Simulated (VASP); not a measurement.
Write the native input for VASP 6.6.1 that does the following.

```
Task                   : relaxation of cell and atoms
Functional             : LDA
Potentials or basis    : VASP PAW LDA potentials, release 64 (Fe)
Cutoff                 : 600 eV
k mesh                 : 11 × 11 × 11
Occupations            : fermi-dirac, width 0.1 eV
Spin                   : no spin polarisation
Dipole correction      : no
Further INCAR settings : ALGO = Normal; EDIFF = 1e-07; IBRION = 2; EDIFFG = -0.01; NSW = 80; ISIF = 3
```

The structure of Fe lies in POSCAR:

```
Fe
1.0
    0.0000000000      2.5145090540      2.5145090540
    2.5145090540      0.0000000000      2.5145090540
    2.5145090540      2.5145090540      0.0000000000
Fe
2
Direct
    0.1250000000      0.1250000000      0.1250000000
    0.8750000000      0.8750000000      0.8750000000
```

The input as run:

INCAR

```
SYSTEM = Fe
ALGO = Normal ; EDIFF = 1E-7
EDIFFG = -0.01 ; ENCUT = 600
IBRION = 2 ; ISIF = 3
ISMEAR = -1 ; LASPH = .TRUE.
LCHARG = .FALSE. ; LREAL = .FALSE.
LWAVE = .FALSE. ; NELM = 100
NSW = 80 ; PREC = Accurate
SIGMA = 0.1
```

KPOINTS

```
k-points
0
G
  11 11 11
  0 0 0
```

Potentials or basis: VASP PAW LDA potentials, release 64 (Fe).

Run with:

```console
$ cat potpaw_LDA.64/Fe/POTCAR > POTCAR
$ mpirun -np 1 vasp_std > vasp.out
```

It gave:

The relaxed volume is 13.29 Å³/atom, the relaxed cell is a = 3.349 Å, b = 3.349 Å, c = 3.349 Å, α = 60.00°, β = 60.00°, γ = 60.00° and the space group after relaxing (to 0.05 Å) is Fd-3m (No. 227). The energy gained by relaxing is 215.1 meV/atom. The ionic steps are 7. The pressure after relaxing is 0.0 GPa and the band gap on the k mesh is zero (band 8 reaches 4.43 eV, above the bottom of band 9 at 3.68 eV).

Caveat: the volume moved by over 15 % at a fixed basis, so the end points are rough; the run has no spin polarisation.

It took 40 s on 1 thread of Intel(R) Xeon(R) 6975P-C (Granite Rapids), on a shared host, peak memory 0.16 GiB.
